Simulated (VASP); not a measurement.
# SnSe2 in VASP: settings compared, part 2 of 2

VASP 6.6.1. The steps go on from the part before.

**3. Single point, r2SCAN**

POSCAR

```
SnSe2
1.0
    3.8351924916      0.0000000000      0.0000000000
   -1.9175962458      3.3213741261      0.0000000000
    0.0000000000      0.0000000000     30.0650267632
Sn Se
1 2
Direct
    0.0000000000      0.0000000000      0.2993511388
    0.3333333333      0.6666666667      0.3516920296
    0.6666666667      0.3333333333      0.2470102480
```

INCAR.step1

```
SYSTEM = SnSe2
PREC     = Accurate       ! precision mode
ENCUT    = 520            ! plane-wave cutoff, eV
ISMEAR   = 0              ! smearing method
SIGMA    = 0.01           ! smearing width, eV
LREAL    = .FALSE.        ! projectors in reciprocal space
LASPH    = .TRUE.         ! aspherical terms in the spheres
NELM     = 80             ! most SCF steps
LDIPOL   = .TRUE.       
IDIPOL   = 3            
DIPOL    = 0.5 0.5 0.299
NBANDS   = 20             ! bands
GGA      = PE             ! functional
ALGO     = Normal         ! electronic algorithm
EDIFF    = 1E-4           ! SCF threshold, eV
LWAVE    = .TRUE.         ! write WAVECAR
LCHARG   = .FALSE.        ! write CHGCAR
```

INCAR.step2

```
SYSTEM = SnSe2
PREC     = Accurate       ! precision mode
ENCUT    = 520            ! plane-wave cutoff, eV
EDIFF    = 1E-7           ! SCF threshold, eV
ISMEAR   = 0              ! smearing method
SIGMA    = 0.01           ! smearing width, eV
LREAL    = .FALSE.        ! projectors in reciprocal space
LASPH    = .TRUE.         ! aspherical terms in the spheres
NELM     = 80             ! most SCF steps
ALGO     = Normal         ! electronic algorithm
ISIF     = 2              ! what is computed and relaxed
LWAVE    = .FALSE.        ! write WAVECAR
LCHARG   = .FALSE.        ! write CHGCAR
LDIPOL   = .TRUE.       
IDIPOL   = 3            
DIPOL    = 0.5 0.5 0.299
METAGGA  = R2SCAN         ! meta-GGA
LMIXTAU  = .TRUE.       
NBANDS   = 20             ! bands
ISTART   = 1
```

KPOINTS

```
regular mesh
0
G
  6 6 1
  0 0 0
```

Potentials or basis: VASP PAW PBE potentials, release 64 (Sn_d, Se).

Command:

```sh
$ cat potpaw_PBE.64/Sn_d/POTCAR potpaw_PBE.64/Se/POTCAR > POTCAR
$ cp INCAR.step1 INCAR
$ mpirun -np 1 vasp_std > vasp.out
$ cp INCAR.step2 INCAR
$ mpirun -np 1 vasp_std > vasp.out
```

OUTCAR:

```text
SYSTEM = SnSe2
   PREC = Accurate
   ENCUT = 520
   EDIFF = 1E-7
   ISMEAR = 0
   LREAL = .FALSE.
   LASPH = .TRUE.
   NELM = 80
   ISIF = 2
   METAGGA = R2SCAN
   ISTART = 1

 ion  position               nearest neighbor table
   1  0.000  0.000  0.299-   3 2.72   2 2.72   3 2.72   2 2.72   3 2.72   2 2.72
   2  0.333  0.667  0.352-   1 2.72   1 2.72   1 2.72
   3  0.667  0.333  0.247-   1 2.72   1 2.72   1 2.72

  LATTYP: Found a hexagonal cell.
 ALAT       =     3.8351924916
 C/A-ratio  =     7.8392484416

  Lattice vectors:

 A1 = (   3.8351924916,   0.0000000000,   0.0000000000)
 A2 = (  -1.9175962458,   3.3213741261,   0.0000000000)
 A3 = (   0.0000000000,   0.0000000000,  30.0650267632)

Analysis of symmetry for initial positions (statically):
=====================================================================
 Subroutine PRICEL returns:
 Original cell was already a primitive cell.

 Routine SETGRP: Setting up the symmetry group for a
 hexagonal supercell.

 Subroutine GETGRP returns: Found 12 space group operations
 (whereof  6 operations were pure point group operations)
 out of a pool of 24 trial point group operations.

The static configuration has the point symmetry C_3v.
 The point group associated with its full space group is D_3d.

Analysis of symmetry for dynamics (positions and initial velocities):
=====================================================================
 Subroutine PRICEL returns:
 Original cell was already a primitive cell.

 Routine SETGRP: Setting up the symmetry group for a
 hexagonal supercell.

 Subroutine GETGRP returns: Found 12 space group operations
 (whereof  6 operations were pure point group operations)
 out of a pool of 24 trial point group operations.

The dynamic configuration has the point symmetry C_3v.
 The point group associated with its full space group is D_3d.

 Subroutine INISYM returns: Found 12 space group operations
 (whereof  6 operations are pure point group operations),
 and found     1 'primitive' translations

----------------------------------------------------------------------------------------

                                     Primitive cell

  volume of cell :     382.9716

  direct lattice vectors                    reciprocal lattice vectors
     3.835192492  0.000000000  0.000000000     0.260743105  0.150540102  0.000000000
    -1.917596246  3.321374126  0.000000000     0.000000000  0.301080204  0.000000000
     0.000000000  0.000000000 30.065026763     0.000000000  0.000000000  0.033261238

  length of vectors
     3.835192492  3.835192492 30.065026763     0.301080204  0.301080204  0.033261238

  position of ions in fractional coordinates (direct lattice)
     0.000000000  0.000000000  0.299351139
     0.333333333  0.666666667  0.351692030
     0.666666667  0.333333333  0.247010248

  ion indices of the primitive-cell ions
   primitive index   ion index
                 1           1
                 2           2
                 3           3

----------------------------------------------------------------------------------------

 KPOINTS: regular mesh

Automatic generation of k-mesh.
[... 24 lines left out ...]
  0.166667 -0.000000  0.000000      6.000000
  0.333333 -0.000000  0.000000      6.000000
  0.500000  0.000000  0.000000      3.000000
  0.166667  0.166667  0.000000      6.000000
  0.333333  0.166667  0.000000     12.000000
  0.333333  0.333333  0.000000      2.000000
   k-points           NKPTS =      7   k-points in BZ     NKDIM =      7   number of bands    NBANDS=     20
   number of dos      NEDOS =    301   number of ions     NIONS =      3
   total plane-waves  NPLWV = 201600
   dimension x,y,z NGX =    30 NGY =   30 NGZ =  224
   dimension x,y,z NGXF=    60 NGYF=   60 NGZF=  448
   ions per type =               1   2
   NGX,Y,Z   is equivalent  to a cutoff of  13.00, 13.00, 12.39 a.u.
   NGXF,Y,Z  is equivalent  to a cutoff of  26.01, 26.01, 24.77 a.u.
 SYSTEM =  SnSe2
   PREC   = accura    normal or accurate (medium, high low for compatibility)
   ISTART =      1    job   : 0-new  1-cont  2-samecut
   ICHARG =      0    charge: 1-file 2-atom 10-const
   ISPIN  =      1    spin polarized calculation?
   LNONCOLLINEAR =      F non collinear calculations
   LSORBIT =      F    spin-orbit coupling
   LASPH  =      T    aspherical Exc in radial PAW
   ENCUT  =  520.0 eV  38.22 Ry    6.18 a.u.   7.13  7.13 55.90*2*pi/ulx,y,z
   NELM   =     80;   NELMIN=  2; NELMDL=  0     # of ELM steps
   EDIFF  = 0.1E-06   stopping-criterion for ELM
   LREAL  =      F    real-space projection
   EDIFFG = 0.1E-05   stopping-criterion for IOM
   NSW    =      0    number of steps for IOM
   IBRION =     -1    ionic relax: 0-MD 1-quasi-New 2-CG
   NFREE  =      0    steps in history (QN), initial steepest desc. (CG)
   ISIF   =      2    stress and relaxation
   ISYM   =      2    0-nonsym 1-usesym 2-fastsym
   POTIM  = 0.5000    time-step for ionic-motion
   TEBEG  =    0.0;   TEEND  =   0.0 temperature during run
   PSTRESS=    0.0 pullay stress
   NELECT =      26.0000    total number of electrons
   NUPDOWN=      -1.0000    fix difference up-down
   EMIN   =  10.00;   EMAX   =-10.00  energy-range for DOS
   EFERMI =   0.00;   METHOD = LEGACY
   ISMEAR =     0;   SIGMA  =   0.01  broadening in eV -4-tet -1-fermi 0-gaus
   EFERMI_NEDOS =   21; number of points for ismear=-14 and -15
   IALGO  =     38    algorithm
   IMIX   =      4    mixing-type and parameters
     AMIX     =   0.40;   BMIX     =  1.00
     AMIX_MAG =   1.60;   BMIX_MAG =  1.00
  volume/ion in A,a.u.               =     127.66       861.47
  Fermi-wavevector in a.u.,A,eV,Ry     =   0.667847  1.262048  6.068468  0.446020
  Thomas-Fermi vector in A             =   1.742579
   LORBIT       =      0    0 simple, 1 ext, 2 COOP (PROOUT), +10 PAW based schemes
   METAGGA = R2SCAN    functional components
   LHFCALC =     F    Hartree Fock is set to
   AEXX    =    0.0000 exact exchange contribution
   IVDW    =     0    specifies the selected vdW correction
   LEPSILON=     F    determine dielectric tensor
   LRPA    =     F    only Hartree local field effects (RPA)
 non-spin polarized calculation
 Gauss-broadening in eV      SIGMA  =   0.01
  energy-cutoff  :      520.00
  volume of cell :      382.97
 maximum number of plane-waves:     10395
 NGX is ok and might be reduce to    30
   NGX = 15   NGY = 15   NGZ =111

 dipolmoment           0.000000      0.000000     -0.000000 electrons x Angstroem

 number of electron      26.0000001 magnetization

 dipolmoment           0.000000      0.000000      0.000000 electrons x Angstroem

 Free energy of the ion-electron system (eV)
  ---------------------------------------------------
  ext. energy  EPLUGINS =         0.00000000
  ---------------------------------------------------
  free energy    TOTEN  =       -54.57687128 eV

  energy without entropy =      -54.57687128  energy(sigma->0) =      -54.57687128

 E-fermi :  -4.2672     XC(G=0):  -2.2595

 val. band max:       -4.3343048905   @ k =   0.1667  -0.0000   0.0000
 cond. band min:      -3.1952572147   @ k =   0.5000   0.0000   0.0000
 fundamental gap:      1.1390476758
 Fermi energy:        -4.2672315595

 k-point     1 :       0.0000    0.0000    0.0000
  band No.  band energies     occupation
      1     -26.1018      2.00000
      2     -26.1018      2.00000
      3     -26.0465      2.00000
      4     -26.0394      2.00000
      5     -26.0394      2.00000
      6     -18.3291      2.00000
[... 150 lines left out ...]
     19       5.0642      0.00000
     20       5.0643      0.00000

------------------------ aborting loop because EDIFF is reached ----------------------------------------

 vacuum level on the upper side and lower side of the slab       (xc-potential included)        -0.007        -0.008

  FORCE on cell =-STRESS in cart. coord.  units (eV):
  Direction    XX          YY          ZZ          XY          YZ          ZX
  --------------------------------------------------------------------------------------
  -------------------------------------------------------------------------------------
  Total        0.0639319      0.0639319      0.0003657     -0.0000000      0.0000000      0.0000000
  in kB        0.2674617      0.2674617      0.0015298     -0.0000000      0.0000000      0.0000000
  external PRESSURE =       0.1788177 kB  Pullay stress =       0.0000000 kB

 VOLUME and BASIS-vectors are now :
 -----------------------------------------------------------------------------
  energy-cutoff  :      520.00
  volume of cell :      382.97
      direct lattice vectors                 reciprocal lattice vectors
     3.835192492  0.000000000  0.000000000     0.260743105  0.150540102  0.000000000
    -1.917596246  3.321374126  0.000000000     0.000000000  0.301080204  0.000000000
     0.000000000  0.000000000 30.065026763     0.000000000  0.000000000  0.033261238

 POSITION                                       TOTAL-FORCE (eV/Angst)
 -----------------------------------------------------------------------------------
      0.00000      0.00000      9.00000         0.000000      0.000000      0.000000
     -0.00000      2.21425     10.57363         0.000000     -0.000000      0.005588
      1.91760      1.10712      7.42637        -0.000000      0.000000     -0.005588
 -----------------------------------------------------------------------------------
    total drift:                               -0.000001      0.000000      0.000371

  FREE ENERGIE OF THE ION-ELECTRON SYSTEM (eV)
  ---------------------------------------------------
  free  energy   TOTEN  =       -54.5768712784 eV

  energy  without entropy=      -54.5768712784  energy(sigma->0) =      -54.57687128

 vacuum level on the upper side and lower side of the slab         2.030         2.030
```

Wall time 4.3 min (1 thread of Intel Xeon 6975P-C (Granite Rapids), shared host); peak memory 0.54 GiB.

What came out:

| Quantity | Value |
| --- | --- |
| Free energy | -54.5769 eV |
| Largest force | 0.006 eV/Å |
| Band gap on the k mesh | 1.14 eV (least direct gap 1.46 eV) |

Forces in eV/Å, atoms in the order of the input:
```
Sn   0.000  0.000  0.000
Se   0.000  0.000  0.006
Se   0.000  0.000 -0.006
```

Levels at points of the mesh, in eV from the valence-band top:
```
           k point  band 11  band 12  band 13  band 14  band 15  band 16
(0.00, 0.00, 0.00)    -0.50    -0.09    -0.09     2.05     3.64     5.05
(0.50, 0.00, 0.00)    -2.27    -0.66    -0.32     1.14     4.66     6.08
```

Caveat: the PAW data sets were made with another functional, which shifts forces and pressure a little; spin-orbit coupling is left out, which moves the levels of the heavy elements.

**4. Single point, PBE, non-collinear spin, zero start, spin-orbit coupling**

INCAR

```
SYSTEM = SnSe2
PREC = Accurate ; ENCUT = 520
EDIFF = 1E-7 ; ISMEAR = -1
SIGMA = 0.02 ; LREAL = .False.
LASPH = .True. ; NELM = 150
ALGO = Normal ; ISIF = 2
LWAVE = .False. ; LCHARG = .False.
LNONCOLLINEAR = .True. ; MAGMOM = 0 0 0 0 0 0 0 0 0
LORBIT = 11 ; LSORBIT = .True.
GGA_COMPAT = .False. ; LORBMOM = .True.
LDIPOL = .True. ; IDIPOL = 3
DIPOL = 0.5 0.5 0.299 ; GGA = PE
NBANDS = 39
```

KPOINTS

```
Automatic mesh
0
Gamma
  6 6 1
  0 0 0
```

POSCAR is that of step 3.

Command:

```sh
$ cat potpaw_PBE.64/Sn_d/POTCAR potpaw_PBE.64/Se/POTCAR > POTCAR
$ mpirun -np 1 vasp_ncl > vasp.out
```

Wall time 5.5 min (1 thread of Intel Xeon 6975P-C (Granite Rapids), shared host); peak memory 1.3 GiB.

It converged, with:

```
Free energy                                           : -11.9277 eV
Largest force                                         : 0.320 eV/Å
Net moment                                            : 0.00 μB per cell
Valence electrons inside the program's atomic spheres : Sn 12.17; Se 3.82
```

Forces on the atoms (eV/Å):
```
Sn   0.000  0.000  0.000
Se   0.000  0.000  0.320
Se   0.000  0.000 -0.320
```

Moments on the atoms (μB; x, y, z):
```
Sn  0.00 0.00 0.00
Se  0.00 0.00 0.00
Se  0.00 0.00 0.00
```

**5. The runs side by side**

```tsv
level	spin	smearing	gap on the mesh (eV)	largest force (eV/Å)
PBE	off	gaussian 0.01 eV	0.85	0.31
r2SCAN	off	gaussian 0.01 eV	1.14	0.01
PBE	non-collinear, zero start, SOC	fermi-dirac 0.02 eV	-	0.32
```

Alike in all rows: task single point; potentials or basis VASP PAW PBE potentials, release 64 (Sn_d, Se); cell as given; k mesh 6 × 6 × 1; cutoff (eV) 520.

Caveats: spin-orbit coupling is left out, which moves the levels of the heavy elements (at least some runs); the PAW data sets were made with another functional, which shifts forces and pressure a little (at least some runs).

Total energies depend on the potentials used, so only differences within one code and one set of settings carry meaning.
